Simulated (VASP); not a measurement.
# HfZr2Se6 (P-3m1) in VASP: single point with PBE

Aim: the single point of HfZr2Se6 with PBE.

Program: VASP 6.6.1. These are calculated values, not measurements. Logs are shortened: lines on timing, memory, paths and dates and some standing lists are left out, and cuts for length are marked.

## 1. The cell of the first run

It takes space group P-3m1 (No. 164, trigonal). The conventional cell has a = 3.790 Å, b = 3.790 Å, c = 20.816 Å, α = 90.00°, β = 90.00°, γ = 120.00°. Zr (site symmetry 3m) has 6 Se at 2.70 Å within 3.6 Å. Within 3.5 Å of Hf (site symmetry -3m) lie 6 Se at 2.69 Å. Within 3.6 Å of Se (site symmetry 3m) lie 3 Zr at 2.70 Å. Within 3.6 Å of Se (site symmetry 3m) lie 3 Zr at 2.70 Å. Se (site symmetry 3m) has 3 Hf at 2.69 Å within 3.5 Å.

## 2. Single point, PBE

Contents of INCAR:

```
PREC = Accurate
ENCUT = 520
EDIFF = 1E-7
ISMEAR = 0
SIGMA = 0.02
LREAL = False
LASPH = True
NELM = 100
ALGO = Normal
ISIF = 2
LWAVE = False
LCHARG = False
GGA = PE
NBANDS = 45
```

Contents of KPOINTS:

```
Automatic mesh
0
Gamma
  12 12 2
```

Contents of POSCAR:

```
HfZr2Se6
1.0
    3.7897184337      0.0000000000      0.0000000000
   -1.8948592168      3.2819924368      0.0000000000
    0.0000000000      0.0000000000     20.8159897872
Zr Hf Se
2 1 6
Direct
    0.0000000000      0.0000000000      0.8344343484
    0.0000000000      0.0000000000      0.1655656516
    0.0000000000      0.0000000000      0.5000000000
    0.3333333333      0.6666666667      0.9106715989
    0.3333333333      0.6666666667      0.2418021490
    0.3333333333      0.6666666667      0.5753468688
    0.6666666667      0.3333333333      0.0893284011
    0.6666666667      0.3333333333      0.4246531312
    0.6666666667      0.3333333333      0.7581978510
```

Potentials or basis: VASP PAW PBE potentials, release 64 (Zr_sv, Hf_pv, Se).

Command:

```console
cat potpaw_PBE.64/Zr_sv/POTCAR potpaw_PBE.64/Hf_pv/POTCAR potpaw_PBE.64/Se/POTCAR > POTCAR
mpirun -np 1 vasp_std > vasp.out
```

OUTCAR:

```text
PREC = Accurate
   ENCUT = 520
   EDIFF = 1E-7
   ISMEAR = 0
   LREAL = False
   LASPH = True
   NELM = 100
   ISIF = 2
   GGA = PE

 ion  position               nearest neighbor table
   1  0.000  0.000  0.834-   9 2.70   9 2.70   9 2.70   4 2.70   4 2.70   4 2.70
   2  0.000  0.000  0.166-   5 2.70   5 2.70   5 2.70   7 2.70   7 2.70   7 2.70
   3  0.000  0.000  0.500-   6 2.69   8 2.69   6 2.69   8 2.69   8 2.69   6 2.69
   4  0.333  0.667  0.911-   1 2.70   1 2.70   1 2.70
   5  0.333  0.667  0.242-   2 2.70   2 2.70   2 2.70
   6  0.333  0.667  0.575-   3 2.69   3 2.69   3 2.69
   7  0.667  0.333  0.089-   2 2.70   2 2.70   2 2.70
   8  0.667  0.333  0.425-   3 2.69   3 2.69   3 2.69
   9  0.667  0.333  0.758-   1 2.70   1 2.70   1 2.70

  LATTYP: Found a hexagonal cell.
 ALAT       =     3.7897184337
 C/A-ratio  =     5.4927536574

  Lattice vectors:

 A1 = (   3.7897184337,   0.0000000000,   0.0000000000)
 A2 = (  -1.8948592168,   3.2819924368,   0.0000000000)
 A3 = (   0.0000000000,   0.0000000000,  20.8159897872)

Analysis of symmetry for initial positions (statically):
=====================================================================
 Subroutine PRICEL returns:
 Original cell was already a primitive cell.

 Routine SETGRP: Setting up the symmetry group for a
 hexagonal supercell.

 Subroutine GETGRP returns: Found 12 space group operations
 (whereof 12 operations were pure point group operations)
 out of a pool of 24 trial point group operations.

The static configuration has the point symmetry D_3d.

Analysis of symmetry for dynamics (positions and initial velocities):
=====================================================================
 Subroutine PRICEL returns:
 Original cell was already a primitive cell.

 Routine SETGRP: Setting up the symmetry group for a
 hexagonal supercell.

 Subroutine GETGRP returns: Found 12 space group operations
 (whereof 12 operations were pure point group operations)
 out of a pool of 24 trial point group operations.

The dynamic configuration has the point symmetry D_3d.

 Subroutine INISYM returns: Found 12 space group operations
 (whereof 12 operations are pure point group operations),
 and found     1 'primitive' translations

----------------------------------------------------------------------------------------

                                     Primitive cell

  volume of cell :     258.9057

  direct lattice vectors                    reciprocal lattice vectors
     3.789718434  0.000000000  0.000000000     0.263871846  0.152346481  0.000000000
    -1.894859217  3.281992437  0.000000000     0.000000000  0.304692963  0.000000000
     0.000000000  0.000000000 20.815989787     0.000000000  0.000000000  0.048039993

  length of vectors
     3.789718434  3.789718434 20.815989787     0.304692963  0.304692963  0.048039993

  position of ions in fractional coordinates (direct lattice)
     0.000000000  0.000000000  0.834434348
     0.000000000  0.000000000  0.165565652
     0.000000000  0.000000000  0.500000000
     0.333333333  0.666666667  0.910671599
     0.333333333  0.666666667  0.241802149
     0.333333333  0.666666667  0.575346869
     0.666666667  0.333333333  0.089328401
     0.666666667  0.333333333  0.424653131
     0.666666667  0.333333333  0.758197851

  ion indices of the primitive-cell ions
   primitive index   ion index
                 1           1
                 2           2
                 3           3
                 4           4
                 5           5
                 6           6
                 7           7
                 8           8
                 9           9

----------------------------------------------------------------------------------------

 KPOINTS: Automatic mesh

Automatic generation of k-mesh.
 Grid dimensions read from file:
 generate k-points for:   12   12    2

 Generating k-lattice:

  Cartesian coordinates                     Fractional coordinates (reciprocal lattice)
     0.021989321  0.012695540  0.000000000     0.083333333 -0.000000000  0.000000000
     0.000000000  0.025391080  0.000000000     0.000000000  0.083333333  0.000000000
     0.000000000  0.000000000  0.024019996     0.000000000  0.000000000  0.500000000

  Length of vectors
     0.025391080  0.025391080  0.024019996

  Shift w.r.t. Gamma in fractional coordinates (k-lattice)
     0.000000000  0.000000000  0.000000000

 Subroutine IBZKPT returns following result:
 ===========================================

 Found     38 irreducible k-points:

 Following reciprocal coordinates:
            Coordinates               Weight
  0.000000  0.000000  0.000000      1.000000
  0.083333  0.000000  0.000000      6.000000
  0.166667  0.000000  0.000000      6.000000
  0.250000  0.000000  0.000000      6.000000
  0.333333  0.000000  0.000000      6.000000
  0.416667  0.000000  0.000000      6.000000
[... 16 lines left out ...]
  0.250000  0.000000  0.500000      6.000000
  0.333333  0.000000  0.500000      6.000000
 [... further k-points ...]
   k-points           NKPTS =     38   k-points in BZ     NKDIM =     38   number of bands    NBANDS=     45
   number of dos      NEDOS =    301   number of ions     NIONS =      9
   total plane-waves  NPLWV = 125440
   dimension x,y,z NGX =    28 NGY =   28 NGZ =  160
   dimension x,y,z NGXF=    56 NGYF=   56 NGZF=  320
   ions per type =               2   1   6
   NGX,Y,Z   is equivalent  to a cutoff of  12.28, 12.28, 12.78 a.u.
   NGXF,Y,Z  is equivalent  to a cutoff of  24.57, 24.57, 25.56 a.u.
 SYSTEM =  unknown system
   PREC   = accura    normal or accurate (medium, high low for compatibility)
   ISTART =      0    job   : 0-new  1-cont  2-samecut
   ICHARG =      2    charge: 1-file 2-atom 10-const
   ISPIN  =      1    spin polarized calculation?
   LNONCOLLINEAR =      F non collinear calculations
   LSORBIT =      F    spin-orbit coupling
   LASPH  =      T    aspherical Exc in radial PAW
   ENCUT  =  520.0 eV  38.22 Ry    6.18 a.u.   7.05  7.05 38.70*2*pi/ulx,y,z
   NELM   =    100;   NELMIN=  2; NELMDL= -5     # of ELM steps
   EDIFF  = 0.1E-06   stopping-criterion for ELM
   LREAL  =      F    real-space projection
   EDIFFG = 0.1E-05   stopping-criterion for IOM
   NSW    =      0    number of steps for IOM
   IBRION =     -1    ionic relax: 0-MD 1-quasi-New 2-CG
   NFREE  =      0    steps in history (QN), initial steepest desc. (CG)
   ISIF   =      2    stress and relaxation
   ISYM   =      2    0-nonsym 1-usesym 2-fastsym
   POTIM  = 0.5000    time-step for ionic-motion
   TEBEG  =    0.0;   TEEND  =   0.0 temperature during run
   PSTRESS=    0.0 pullay stress
   NELECT =      70.0000    total number of electrons
   NUPDOWN=      -1.0000    fix difference up-down
   EMIN   =  10.00;   EMAX   =-10.00  energy-range for DOS
   EFERMI =   0.00;   METHOD = LEGACY
   ISMEAR =     0;   SIGMA  =   0.02  broadening in eV -4-tet -1-fermi 0-gaus
   EFERMI_NEDOS =   21; number of points for ismear=-14 and -15
   IALGO  =     38    algorithm
   IMIX   =      4    mixing-type and parameters
     AMIX     =   0.40;   BMIX     =  1.00
     AMIX_MAG =   1.60;   BMIX_MAG =  1.00
  volume/ion in A,a.u.               =      28.77       194.13
  Fermi-wavevector in a.u.,A,eV,Ry     =   1.058588  2.000441 15.246806  1.120609
  Thomas-Fermi vector in A             =   2.193903
   LORBIT       =      0    0 simple, 1 ext, 2 COOP (PROOUT), +10 PAW based schemes
   GGA     = PE    functional components
   LHFCALC =     F    Hartree Fock is set to
   AEXX    =    0.0000 exact exchange contribution
   IVDW    =     0    specifies the selected vdW correction
   LEPSILON=     F    determine dielectric tensor
   LRPA    =     F    only Hartree local field effects (RPA)
 non-spin polarized calculation
 Gauss-broadening in eV      SIGMA  =   0.02
  energy-cutoff  :      520.00
  volume of cell :      258.91
 maximum number of plane-waves:      7020
   NGX = 15   NGY = 15   NGZ = 77

 number of electron      70.0000000 magnetization

 Free energy of the ion-electron system (eV)
  ---------------------------------------------------
  ext. energy  EPLUGINS =         0.00000000
  ---------------------------------------------------
  free energy    TOTEN  =       -60.18847020 eV

  energy without entropy =      -60.18847020  energy(sigma->0) =      -60.18847020

 E-fermi :   2.8837     XC(G=0):  -8.7896

 val. band max:        2.7891105135   @ k =   0.0000   0.0000   0.0000
 cond. band min:       3.2054740893   @ k =   0.5000   0.0000   0.5000
 fundamental gap:      0.4163635758
 Fermi energy:         2.8837367174

 k-point     1 :       0.0000    0.0000    0.0000
  band No.  band energies     occupation
      1     -46.6798      2.00000
      2     -46.6798      2.00000
      3     -28.5406      2.00000
      4     -28.4782      2.00000
      5     -28.4782      2.00000
      6     -24.7142      2.00000
[... 37 lines left out ...]
     44       4.7402      0.00000
     45       7.1032      0.00000

 k-point     2 :       0.0833    0.0000    0.0000
  band No.  band energies     occupation
      1     -46.6790      2.00000
      2     -46.6790      2.00000
      3     -28.5390      2.00000
      4     -28.4860      2.00000
      5     -28.4800      2.00000
      6     -24.7114      2.00000
[... 37 lines left out ...]
     44       4.9944      0.00000
     45       6.8301      0.00000

 k-point     3 :       0.1667    0.0000    0.0000
  band No.  band energies     occupation
      1     -46.6768      2.00000
      2     -46.6768      2.00000
      3     -28.5347      2.00000
      4     -28.5073      2.00000
      5     -28.4848      2.00000
      6     -24.7037      2.00000
[... 997 lines left out ...]
     44       5.6748      0.00000
     45       6.4397      0.00000

 k-point    24 :       0.3333    0.0000    0.5000
  band No.  band energies     occupation
      1     -46.6707      2.00000
      2     -46.6707      2.00000
      3     -28.5653      2.00000
      4     -28.5224      2.00000
      5     -28.4980      2.00000
      6     -24.7452      2.00000
[... 37 lines left out ...]
     44       5.9110      0.00000
     45       6.9178      0.00000

 [... further k-points ...]

------------------------ aborting loop because EDIFF is reached ----------------------------------------

  FORCE on cell =-STRESS in cart. coord.  units (eV):
  Direction    XX          YY          ZZ          XY          YZ          ZX
  --------------------------------------------------------------------------------------
  -------------------------------------------------------------------------------------
  Total       -0.0633593     -0.0633593     -0.0318490     -0.0000000      0.0000000      0.0000000
  in kB       -0.3920839     -0.3920839     -0.1970903     -0.0000000      0.0000000      0.0000000
  external PRESSURE =      -0.3270861 kB  Pullay stress =       0.0000000 kB

 VOLUME and BASIS-vectors are now :
 -----------------------------------------------------------------------------
  energy-cutoff  :      520.00
  volume of cell :      258.91
      direct lattice vectors                 reciprocal lattice vectors
     3.789718434  0.000000000  0.000000000     0.263871846  0.152346481  0.000000000
    -1.894859217  3.281992437  0.000000000     0.000000000  0.304692963  0.000000000
     0.000000000  0.000000000 20.815989787     0.000000000  0.000000000  0.048039993

 POSITION                                       TOTAL-FORCE (eV/Angst)
 -----------------------------------------------------------------------------------
      0.00000      0.00000     17.36958         0.000000      0.000000     -0.000106
      0.00000      0.00000      3.44641         0.000000     -0.000000      0.000106
      0.00000      0.00000     10.40799         0.000000      0.000000      0.000000
     -0.00000      2.18799     18.95653         0.000000     -0.000000      0.018111
     -0.00000      2.18799      5.03335        -0.000000      0.000000      0.017889
     -0.00000      2.18799     11.97641        -0.000000      0.000000     -0.043200
      1.89486      1.09400      1.85946        -0.000000      0.000000     -0.018111
      1.89486      1.09400      8.83958        -0.000000      0.000000      0.043200
      1.89486      1.09400     15.78264         0.000000     -0.000000     -0.017889
 -----------------------------------------------------------------------------------
    total drift:                               -0.000000      0.000000      0.000000

  FREE ENERGIE OF THE ION-ELECTRON SYSTEM (eV)
  ---------------------------------------------------
  free  energy   TOTEN  =       -60.1884702043 eV

  energy  without entropy=      -60.1884702043  energy(sigma->0) =      -60.18847020
```

Run time: 9.2 min. Hardware: 1 thread of Oxide Virtual Turin-like, shared host; peak memory 0.57 GiB.

What came out:

| Property | Result |
| --- | --- |
| Free energy | -60.1885 eV |
| Pressure | 0.0 GPa |
| Largest force | 0.043 eV/Å |
| Band gap on the k mesh | 0.42 eV (least direct gap 1.11 eV) |

Forces on the atoms (eV/Å):
```
Zr   0.000  0.000  0.000
Zr   0.000  0.000  0.000
Hf   0.000  0.000  0.000
Se   0.000  0.000  0.018
Se   0.000  0.000  0.018
Se   0.000  0.000 -0.043
Se   0.000  0.000 -0.018
Se   0.000  0.000  0.043
Se   0.000  0.000 -0.018
```

Levels at points of the mesh, in eV from the valence-band top:
```csv
k point,band 31,band 32,band 33,band 34,band 35,band 36,band 37,band 38,band 39,band 40
"(0.00, 0.00, 0.00)",-0.05,-0.03,-0.03,0.00,0.00,1.11,1.11,1.11,1.11,1.46
"(0.50, 0.00, 0.00)",-1.46,-1.39,-1.21,-1.08,-1.04,0.43,0.49,0.66,2.59,2.59
"(0.00, 0.00, 0.50)",-0.06,-0.02,-0.02,0.00,0.00,1.11,1.11,1.11,1.11,1.46
"(0.50, 0.00, 0.50)",-1.65,-1.30,-1.21,-1.09,-1.03,0.42,0.50,0.66,2.59,2.59
```

Caveat: semilocal functionals underestimate gaps, and a narrow one can read as zero; spin-orbit coupling is left out, which moves the levels of the heavy elements; this functional lacks dispersion, which binds layers or chains, so the pressure and a relaxed spacing across them are unreliable. A k mesh can miss the band edges.
